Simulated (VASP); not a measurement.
# Yb (C2/m) in VASP: a series of runs

Runs on Yb. Level: PBE. Tasks: single point.

Everything below comes from runs of VASP 6.6.1. Logs are shortened: lines on timing, memory, paths and dates and some standing lists are left out, and cuts for length are marked.

### Step 1. The cell of the first run

Symmetry: C2/m, No. 12, monoclinic system. Conventional cell: a = 4.812 Å, b = 5.224 Å, c = 3.240 Å, α = 90.00°, β = 127.17°, γ = 90.00°. Within 4.3 Å of Yb (site symmetry 2/m) lie 12 Yb at 3.24 to 3.85 Å.

### Step 2. Single point, PBE (engineering shear strain xz -0.1650, normal strain along z -0.0825)

File INCAR:

```
SYSTEM = Yb
PREC = Accurate ; ENCUT = 520
EDIFF = 1E-7 ; ISMEAR = 0
SIGMA = 0.15 ; LREAL = .False.
LASPH = .True. ; NELM = 80
ALGO = Fast ; ISIF = 2
LWAVE = .False. ; LCHARG = .False.
GGA = PE ; NBANDS = 18
```

File KPOINTS:

```
Automatic mesh
0
Gamma
  14 14 14
  0 0 0
```

File POSCAR:

```
Yb
1.0
   -0.2154726293      2.6117894455      2.3963168162
    2.3963168162      0.0000000000      2.1808441870
    2.6117894455      2.6117894455     -0.2154726293
Yb
1
Direct
    0.0000000000      0.0000000000      0.0000000000
```

Potentials or basis: VASP PAW PBE potentials, release 64 (Yb).

Run with:

```sh
cat potpaw_PBE.64/Yb/POTCAR > POTCAR
mpirun -np 1 vasp_std > vasp.out
```

OUTCAR:

```text
SYSTEM = Yb
   PREC = Accurate
   ENCUT = 520
   EDIFF = 1E-7
   ISMEAR = 0
   LREAL = .False.
   LASPH = .True.
   NELM = 80
   ISIF = 2
   GGA = PE

 ion  position               nearest neighbor table
   1  0.000  0.000  0.000-

  LATTYP: Found a base centered monoclinic cell.
 ALAT       =     4.8119695501
 B/A-ratio  =     1.0855386420
 C/A-ratio  =     0.6733471266
 COS(beta)  =    -0.6041352071

  Lattice vectors:

 A1 = (   0.2154726293,  -2.6117894455,  -2.3963168162)
 A2 = (   0.2154726293,   2.6117894455,  -2.3963168163)
 A3 = (   2.3963168162,   0.0000000000,   2.1808441870)

Analysis of symmetry for initial positions (statically):
=====================================================================
 Subroutine PRICEL returns:
 Original cell was already a primitive cell.

 Routine SETGRP: Setting up the symmetry group for a
 base centered monoclinic supercell.

 Subroutine GETGRP returns: Found  4 space group operations
 (whereof  4 operations were pure point group operations)
 out of a pool of  4 trial point group operations.

The static configuration has the point symmetry C_2h.

Analysis of symmetry for dynamics (positions and initial velocities):
=====================================================================
 Subroutine PRICEL returns:
 Original cell was already a primitive cell.

 Routine SETGRP: Setting up the symmetry group for a
 base centered monoclinic supercell.

 Subroutine GETGRP returns: Found  4 space group operations
 (whereof  4 operations were pure point group operations)
 out of a pool of  4 trial point group operations.

The dynamic configuration has the point symmetry C_2h.

 Subroutine INISYM returns: Found  4 space group operations
 (whereof  4 operations are pure point group operations),
 and found     1 'primitive' translations

----------------------------------------------------------------------------------------

                                     Primitive cell

  volume of cell :      32.4502

  direct lattice vectors                    reciprocal lattice vectors
    -0.215472629  2.611789445  2.396316816    -0.175527821  0.191439628  0.192870390
     2.396316816  0.000000000  2.180844187     0.210212959 -0.191439628  0.227555528
     2.611789445  2.611789445 -0.215472629     0.175527821  0.191439628 -0.192870390

  length of vectors
     3.551085305  3.240125870  3.699907657     0.323509095  0.364170479  0.323509095

  position of ions in fractional coordinates (direct lattice)
     0.000000000  0.000000000  0.000000000

  ion indices of the primitive-cell ions
   primitive index   ion index
                 1           1

----------------------------------------------------------------------------------------

 KPOINTS: Automatic mesh

Automatic generation of k-mesh.
 Grid dimensions read from file:
 generate k-points for:   14   14   14

 Generating k-lattice:

  Cartesian coordinates                     Fractional coordinates (reciprocal lattice)
    -0.012537701  0.013674259  0.013776456     0.071428571  0.000000000 -0.000000000
     0.015015211 -0.013674259  0.016253966     0.000000000  0.071428571  0.000000000
     0.012537701  0.013674259 -0.013776456    -0.000000000 -0.000000000  0.071428571

  Length of vectors
     0.023107792  0.026012177  0.023107792

  Shift w.r.t. Gamma in fractional coordinates (k-lattice)
     0.000000000  0.000000000  0.000000000

 Subroutine IBZKPT returns following result:
 ===========================================

 Found    744 irreducible k-points:

 Following reciprocal coordinates:
            Coordinates               Weight
  0.000000  0.000000  0.000000      1.000000
  0.071429 -0.000000 -0.000000      4.000000
  0.142857 -0.000000 -0.000000      4.000000
  0.214286  0.000000  0.000000      4.000000
  0.285714  0.000000 -0.000000      4.000000
  0.357143 -0.000000 -0.000000      4.000000
[... 16 lines left out ...]
  0.000000  0.142857  0.000000      4.000000
  0.071429  0.142857  0.000000      4.000000
 [... further k-points ...]
   k-points           NKPTS =    744   k-points in BZ     NKDIM =    744   number of bands    NBANDS=     18
   number of dos      NEDOS =    301   number of ions     NIONS =      1
   total plane-waves  NPLWV =  18816
   dimension x,y,z NGX =    28 NGY =   24 NGZ =   28
   dimension x,y,z NGXF=    56 NGYF=   48 NGZF=   56
   ions per type =               1
   NGX,Y,Z   is equivalent  to a cutoff of  13.11, 12.31, 12.58 a.u.
   NGXF,Y,Z  is equivalent  to a cutoff of  26.22, 24.63, 25.16 a.u.
 SYSTEM =  Yb
   PREC   = accura    normal or accurate (medium, high low for compatibility)
   ISTART =      0    job   : 0-new  1-cont  2-samecut
   ICHARG =      2    charge: 1-file 2-atom 10-const
   ISPIN  =      1    spin polarized calculation?
   LNONCOLLINEAR =      F non collinear calculations
   LSORBIT =      F    spin-orbit coupling
   LASPH  =      T    aspherical Exc in radial PAW
   ENCUT  =  520.0 eV  38.22 Ry    6.18 a.u.   6.60  6.02  6.88*2*pi/ulx,y,z
   NELM   =     80;   NELMIN=  2; NELMDL= -5     # of ELM steps
   EDIFF  = 0.1E-06   stopping-criterion for ELM
   LREAL  =      F    real-space projection
   EDIFFG = 0.1E-05   stopping-criterion for IOM
   NSW    =      0    number of steps for IOM
   IBRION =     -1    ionic relax: 0-MD 1-quasi-New 2-CG
   NFREE  =      0    steps in history (QN), initial steepest desc. (CG)
   ISIF   =      2    stress and relaxation
   ISYM   =      2    0-nonsym 1-usesym 2-fastsym
   POTIM  = 0.5000    time-step for ionic-motion
   TEBEG  =    0.0;   TEEND  =   0.0 temperature during run
   PSTRESS=    0.0 pullay stress
   NELECT =      24.0000    total number of electrons
   NUPDOWN=      -1.0000    fix difference up-down
   EMIN   =  10.00;   EMAX   =-10.00  energy-range for DOS
   EFERMI =   0.00;   METHOD = LEGACY
   ISMEAR =     0;   SIGMA  =   0.15  broadening in eV -4-tet -1-fermi 0-gaus
   EFERMI_NEDOS =   21; number of points for ismear=-14 and -15
   IALGO  =     68    algorithm
   IMIX   =      4    mixing-type and parameters
     AMIX     =   0.40;   BMIX     =  1.00
     AMIX_MAG =   1.60;   BMIX_MAG =  1.00
  volume/ion in A,a.u.               =      32.45       218.98
  Fermi-wavevector in a.u.,A,eV,Ry     =   1.480493  2.797726 29.822051  2.191859
  Thomas-Fermi vector in A             =   2.594520
   LORBIT       =      0    0 simple, 1 ext, 2 COOP (PROOUT), +10 PAW based schemes
   GGA     = PE    functional components
   LHFCALC =     F    Hartree Fock is set to
   AEXX    =    0.0000 exact exchange contribution
   IVDW    =     0    specifies the selected vdW correction
   LEPSILON=     F    determine dielectric tensor
   LRPA    =     F    only Hartree local field effects (RPA)
 non-spin polarized calculation
 RMM-DIIS sequential band-by-band and
 Gauss-broadening in eV      SIGMA  =   0.15
  energy-cutoff  :      520.00
  volume of cell :       32.45
 maximum number of plane-waves:       898
   NGX = 13   NGY = 13   NGZ = 13

 number of electron      23.9999992 magnetization

 Free energy of the ion-electron system (eV)
  ---------------------------------------------------
  ext. energy  EPLUGINS =         0.00000000
  ---------------------------------------------------
  free energy    TOTEN  =        -3.46341709 eV

  energy without entropy =       -3.44695198  energy(sigma->0) =       -3.45518454

 E-fermi :   1.8352     XC(G=0):  -9.8941

 val. band max:        1.8350266773   @ k =   0.5000   0.0000   0.5000
 cond. band min:       1.8366003484   @ k =   0.4286   0.5000   0.0714
 fundamental gap:      0.0015736711
 Fermi energy:         1.8352152894

 k-point     1 :       0.0000    0.0000    0.0000
  band No.  band energies     occupation
      1     -49.8149      2.00000
      2     -21.9401      2.00000
      3     -21.9284      2.00000
      4     -21.8466      2.00000
      5      -3.4568      2.00000
      6       1.2942      2.00000
[... 10 lines left out ...]
     17       7.8229      0.00000
     18      11.6501      0.00000

 k-point     2 :       0.0714   -0.0000   -0.0000
  band No.  band energies     occupation
      1     -49.8140      2.00000
      2     -21.9569      2.00000
      3     -21.9335      2.00000
      4     -21.8488      2.00000
      5      -3.3407      2.00000
      6       1.2952      2.00000
[... 10 lines left out ...]
     17       7.7711      0.00000
     18      11.9321      0.00000

 k-point     3 :       0.1429   -0.0000   -0.0000
  band No.  band energies     occupation
      1     -49.8114      2.00000
      2     -22.0137      2.00000
      3     -21.9375      2.00000
      4     -21.8547      2.00000
      5      -3.0036      2.00000
      6       1.2981      2.00000
[... 10 lines left out ...]
     17       7.6980      0.00000
     18      12.6321      0.00000

 k-point     4 :       0.2143    0.0000    0.0000
  band No.  band energies     occupation
      1     -49.8076      2.00000
      2     -22.0959      2.00000
      3     -21.9420      2.00000
      4     -21.8632      2.00000
      5      -2.4793      2.00000
      6       1.3028      2.00000
[... 375 lines left out ...]
      4     -21.8838      2.00000
      5      -3.1232      2.00000
      6       1.2989      2.00000
[... 10 lines left out ...]
     17       7.5956      0.00000
     18      12.4441      0.00000

 k-point    23 :       0.0000    0.1429    0.0000
  band No.  band energies     occupation
      1     -49.8058      2.00000
      2     -22.0029      2.00000
      3     -21.9463      2.00000
      4     -21.9327      2.00000
      5      -2.8597      2.00000
      6       1.3020      2.00000
[... 10 lines left out ...]
     17       7.1608      0.00000
     18      12.5959      0.00000

 k-point    24 :       0.0714    0.1429    0.0000
  band No.  band energies     occupation
      1     -49.8060      2.00000
      2     -21.9942      2.00000
      3     -21.9464      2.00000
      4     -21.9372      2.00000
      5      -2.8752      2.00000
      6       1.2986      2.00000
[... 10 lines left out ...]
     17       7.0587      0.00000
     18      12.7127      0.00000

 [... further k-points ...]

------------------------ aborting loop because EDIFF is reached ----------------------------------------

  FORCE on cell =-STRESS in cart. coord.  units (eV):
  Direction    XX          YY          ZZ          XY          YZ          ZX
  --------------------------------------------------------------------------------------
  -------------------------------------------------------------------------------------
  Total        0.6158097      0.1801191      0.5130706     -0.0000000     -0.0000000      1.1074507
  in kB       30.4046689      8.8931072     25.3320804     -0.0000000     -0.0000000     54.6786941
  external PRESSURE =      21.5432855 kB  Pullay stress =       0.0000000 kB

 VOLUME and BASIS-vectors are now :
 -----------------------------------------------------------------------------
  energy-cutoff  :      520.00
  volume of cell :       32.45
      direct lattice vectors                 reciprocal lattice vectors
    -0.215472629  2.611789445  2.396316816    -0.175527821  0.191439628  0.192870390
     2.396316816  0.000000000  2.180844187     0.210212959 -0.191439628  0.227555528
     2.611789445  2.611789445 -0.215472629     0.175527821  0.191439628 -0.192870390

 POSITION                                       TOTAL-FORCE (eV/Angst)
 -----------------------------------------------------------------------------------
      0.00000      0.00000      0.00000         0.000000      0.000000     -0.000000
 -----------------------------------------------------------------------------------
    total drift:                                0.000000     -0.000000     -0.000000

  FREE ENERGIE OF THE ION-ELECTRON SYSTEM (eV)
  ---------------------------------------------------
  free  energy   TOTEN  =        -3.4634170923 eV

  energy  without entropy=       -3.4469519806  energy(sigma->0) =       -3.45518454
```

Wall time 54 min (1 thread of Intel Xeon 8259CL, shared host); peak memory 0.57 GiB.

What came out:

| Property | Result |
| --- | --- |
| Free energy | -3.4634 eV |
| Pressure | 2.2 GPa |
| Band gap on the k mesh | zero (bands 12 and 13 overlap by 0.75 eV) |

Caveat: the cell differs from its parent crystal (engineering shear strain xz -0.1650, normal strain along z -0.0825); spin-orbit coupling is left out, which moves the levels of the heavy elements.

### Step 3. Single point, PBE (engineering shear strain xz -0.1100, normal strain along z -0.0825)

File INCAR:

```
SYSTEM = Yb
PREC = Accurate
ENCUT = 520
EDIFF = 1E-6
ISMEAR = 0
SIGMA = 0.15
LREAL = .FALSE.
LASPH = .TRUE.
NELM = 100
ALGO = Fast
ISIF = 2
LWAVE = .FALSE.
LCHARG = .FALSE.
GGA = PE
NBANDS = 18
```

File KPOINTS:

```
Automatic mesh
0
G
  14 14 14
  0 0 0
```

File POSCAR:

```
Yb
1.0
   -0.1436484195      2.6117894455      2.3963168162
    2.4681410260      0.0000000000      2.2526683967
    2.6117894455      2.6117894455     -0.1436484195
Yb
1
Direct
    0.0000000000      0.0000000000      0.0000000000
```

Potentials or basis: VASP PAW PBE potentials, release 64 (Yb).

Run with:

```sh
cat potpaw_PBE.64/Yb/POTCAR > POTCAR
mpirun -np 1 vasp_std > vasp.out
```

OUTCAR:

```text
SYSTEM = Yb
   PREC = Accurate
   ENCUT = 520
   EDIFF = 1E-6
   ISMEAR = 0
   LREAL = .FALSE.
   LASPH = .TRUE.
   NELM = 100
   ISIF = 2
   GGA = PE

 ion  position               nearest neighbor table
   1  0.000  0.000  0.000-

  LATTYP: Found a base centered monoclinic cell.
 ALAT       =     4.8012369873
 B/A-ratio  =     1.0879652275
 C/A-ratio  =     0.6959855762
 COS(beta)  =    -0.6287252265

  Lattice vectors:

 A1 = (   0.1436484195,  -2.6117894455,  -2.3963168162)
 A2 = (   0.1436484195,   2.6117894455,  -2.3963168162)
 A3 = (   2.4681410260,   0.0000000000,   2.2526683967)

Analysis of symmetry for initial positions (statically):
=====================================================================
 Subroutine PRICEL returns:
 Original cell was already a primitive cell.

 Routine SETGRP: Setting up the symmetry group for a
 base centered monoclinic supercell.

 Subroutine GETGRP returns: Found  4 space group operations
 (whereof  4 operations were pure point group operations)
 out of a pool of  4 trial point group operations.

The static configuration has the point symmetry C_2h.

Analysis of symmetry for dynamics (positions and initial velocities):
=====================================================================
 Subroutine PRICEL returns:
 Original cell was already a primitive cell.

 Routine SETGRP: Setting up the symmetry group for a
 base centered monoclinic supercell.

 Subroutine GETGRP returns: Found  4 space group operations
 (whereof  4 operations were pure point group operations)
 out of a pool of  4 trial point group operations.

The dynamic configuration has the point symmetry C_2h.

 Subroutine INISYM returns: Found  4 space group operations
 (whereof  4 operations are pure point group operations),
 and found     1 'primitive' translations

[... 107 lines left out ...]
   ISMEAR =     0;   SIGMA  =   0.15  broadening in eV -4-tet -1-fermi 0-gaus
   EFERMI_NEDOS =   21; number of points for ismear=-14 and -15
   IALGO  =     68    algorithm
   IMIX   =      4    mixing-type and parameters
     AMIX     =   0.40;   BMIX     =  1.00
     AMIX_MAG =   1.60;   BMIX_MAG =  1.00
  volume/ion in A,a.u.               =      32.58       219.89
  Fermi-wavevector in a.u.,A,eV,Ry     =   1.478449  2.793864 29.739787  2.185813
  Thomas-Fermi vector in A             =   2.592729
   LORBIT       =      0    0 simple, 1 ext, 2 COOP (PROOUT), +10 PAW based schemes
   GGA     = PE    functional components
   LHFCALC =     F    Hartree Fock is set to
   AEXX    =    0.0000 exact exchange contribution
   IVDW    =     0    specifies the selected vdW correction
   LEPSILON=     F    determine dielectric tensor
   LRPA    =     F    only Hartree local field effects (RPA)
 non-spin polarized calculation
 RMM-DIIS sequential band-by-band and
 Gauss-broadening in eV      SIGMA  =   0.15
  energy-cutoff  :      520.00
  volume of cell :       32.58
 maximum number of plane-waves:       892
   NGX = 13   NGY = 13   NGZ = 13

 number of electron      24.0000000 magnetization

 Free energy of the ion-electron system (eV)
  ---------------------------------------------------
  ext. energy  EPLUGINS =         0.00000000
  ---------------------------------------------------
  free energy    TOTEN  =        -3.51808316 eV

  energy without entropy =       -3.50284754  energy(sigma->0) =       -3.51046535

 E-fermi :   1.8633     XC(G=0):  -9.8786

 val. band max:        1.8587970855   @ k =  -0.3571   0.5000   0.0714
 cond. band min:       1.8633915689   @ k =   0.4286   0.5000   0.0714
 fundamental gap:      0.0045944833
 Fermi energy:         1.8632906841

 k-point     1 :       0.0000    0.0000    0.0000
  band No.  band energies     occupation
      1     -49.7927      2.00000
      2     -21.9196      2.00000
      3     -21.9088      2.00000
      4     -21.8681      2.00000
      5      -3.4682      2.00000
      6       1.3321      2.00000
[... 481 lines left out ...]
      5      -2.9129      2.00000
      6       1.3353      2.00000
[... 10 lines left out ...]
     17       7.0259      0.00000
     18      13.0792      0.00000

 [... further k-points ...]

------------------------ aborting loop because EDIFF is reached ----------------------------------------

  FORCE on cell =-STRESS in cart. coord.  units (eV):
  Direction    XX          YY          ZZ          XY          YZ          ZX
  --------------------------------------------------------------------------------------
  -------------------------------------------------------------------------------------
  Total        0.4634806      0.2733026      0.3964126     -0.0000000      0.0000000      0.7178837
  in kB       22.7890303     13.4381053     19.4913413     -0.0000000      0.0000000     35.2978576
  external PRESSURE =      18.5728256 kB  Pullay stress =       0.0000000 kB

 VOLUME and BASIS-vectors are now :
 -----------------------------------------------------------------------------
  energy-cutoff  :      520.00
  volume of cell :       32.58
      direct lattice vectors                 reciprocal lattice vectors
    -0.143648420  2.611789445  2.396316816    -0.180558987  0.191439628  0.197829846
     2.468141026  0.000000000  2.252668397     0.203586799 -0.191439628  0.220857659
     2.611789445  2.611789445 -0.143648420     0.180558987  0.191439628 -0.197829846

 POSITION                                       TOTAL-FORCE (eV/Angst)
 -----------------------------------------------------------------------------------
      0.00000      0.00000      0.00000        -0.000000      0.000000      0.000000
 -----------------------------------------------------------------------------------
    total drift:                               -0.000000     -0.000000     -0.000000

  FREE ENERGIE OF THE ION-ELECTRON SYSTEM (eV)
  ---------------------------------------------------
  free  energy   TOTEN  =        -3.5180831627 eV

  energy  without entropy=       -3.5028475404  energy(sigma->0) =       -3.51046535
```

OSZICAR:

```text
N       E                     dE             d eps       ncg     rms          rms(c)
DAV:   1     0.115380286493E+03    0.11538E+03   -0.87123E+03 33866   0.918E+03
DAV:   2     0.118289371753E+02   -0.10355E+03   -0.10008E+03 33842   0.555E+02
DAV:   3    -0.121561728499E+01   -0.13045E+02   -0.12882E+02 39354   0.117E+02
[... 27 lines left out ...]
RMM:  31    -0.351807706431E+01   -0.25658E-05   -0.23535E-05 36437   0.115E-01    0.210E-01
RMM:  32    -0.351807930736E+01   -0.22431E-05   -0.21926E-05 36234   0.951E-02    0.148E-01
RMM:  33    -0.351808092779E+01   -0.16204E-05   -0.14793E-05 35996   0.858E-02    0.926E-02
RMM:  34    -0.351808216797E+01   -0.12402E-05   -0.13586E-05 35763   0.759E-02    0.596E-02
RMM:  35    -0.351808316268E+01   -0.99471E-06   -0.99660E-06 35439   0.699E-02
   1 F= -.35180832E+01 E0= -.35104654E+01  d E =-.152356E-01
```

It took 45 min on 1 thread of Intel Xeon 8259CL, shared host; peak memory 0.57 GiB.

Results:

```
Free energy            : -3.5181 eV
Pressure               : 1.9 GPa
Band gap on the k mesh : zero (bands 12 and 13 overlap by 0.49 eV)
```

Caveat: the cell differs from its parent crystal (engineering shear strain xz -0.1100, normal strain along z -0.0825); spin-orbit coupling is left out, which moves the levels of the heavy elements.

(Part 1 of 2 ends here.)
